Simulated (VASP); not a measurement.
A run of VASP 6.6.1:

Contents of INCAR:

```
PREC = Accurate
ENCUT = 520
EDIFF = 1E-7
ISMEAR = -1
SIGMA = 0.15
LREAL = Auto
LASPH = True
NELM = 100
ALGO = Normal
ISIF = 2
LWAVE = False
LCHARG = False
GGA = PE
IVDW = 12
NBANDS = 140
```

File KPOINTS:

```
Automatic mesh
0
Gamma
  2 2 1
```

POSCAR

```
BW12C12Cl3
1.0
    5.8108000000      0.0000000000      0.0000000000
   -2.9054000000      5.0323000000      0.0000000000
    0.0000000000      0.0000000000     20.1003750000
W C B Cl
12 12 1 3
Direct
    0.0000000000      0.0000000000      0.0497503156
    0.0261346331     -0.0117838762      0.2025633850
    0.0038495198      0.0248395366      0.3694657438
    0.0000049679      0.5000099358      0.0497503156
    0.0224174053      0.4944458796      0.2039713189
    0.0335718749      0.5271148381      0.3614012176
    0.5000000000      0.0000000000      0.0497503156
    0.5185933919     -0.0052858534      0.2009365497
    0.5370194183      0.0004173042      0.3666896762
    0.5000049679      0.5000099358      0.0497503156
    0.5182662863      0.4898952765      0.2003843212
    0.5000132438      0.4776543529      0.3513964292
    0.3333316774      0.1666633547      0.1204007388
    0.3576703386      0.1685312879      0.2723332276
   -0.1632743073      0.1285694414      0.4602302196
    0.3333366453      0.6666732905      0.1204007388
    0.3741964214      0.6743238678      0.2738108120
    0.0554530509      0.3719372851      0.4464095819
    0.8333316774      0.1666633547      0.1204007388
    0.8737931396      0.1604037915      0.2759003252
    0.5685137726     -0.0784333207      0.4752896401
    0.8333366453      0.6666732905      0.1204007388
    0.8500567654      0.6503785545      0.2632786702
    0.8467018637      0.6582278481      0.4281213659
    0.2862169376      0.6526637919      0.4747025864
   -0.0999790955      0.7348528506      0.5747156459
    0.9251601478      0.8664626513      0.9073213808
    1.4615629181      1.2754009101      0.8971026660
```

Potentials or basis: VASP PAW PBE potentials, release 64 (W_sv, C, B, Cl).

Run with:

```sh
$ cat potpaw_PBE.64/W_sv/POTCAR potpaw_PBE.64/C/POTCAR potpaw_PBE.64/B/POTCAR potpaw_PBE.64/Cl/POTCAR > POTCAR
$ mpirun -np 1 vasp_std > vasp.out
```

Hardware: 1 thread of Intel(R) Xeon(R) Platinum 8259CL CPU @ 2.50GHz (Skylake/Cascade Lake), with other jobs on the host.

Question: How long does it take, and how much memory?

Answer: It took 31 min on 1 thread of Intel(R) Xeon(R) Platinum 8259CL CPU @ 2.50GHz (Skylake/Cascade Lake), on a shared host, peak memory 0.83 GiB. Counts: scf iterations 38, k points 4.
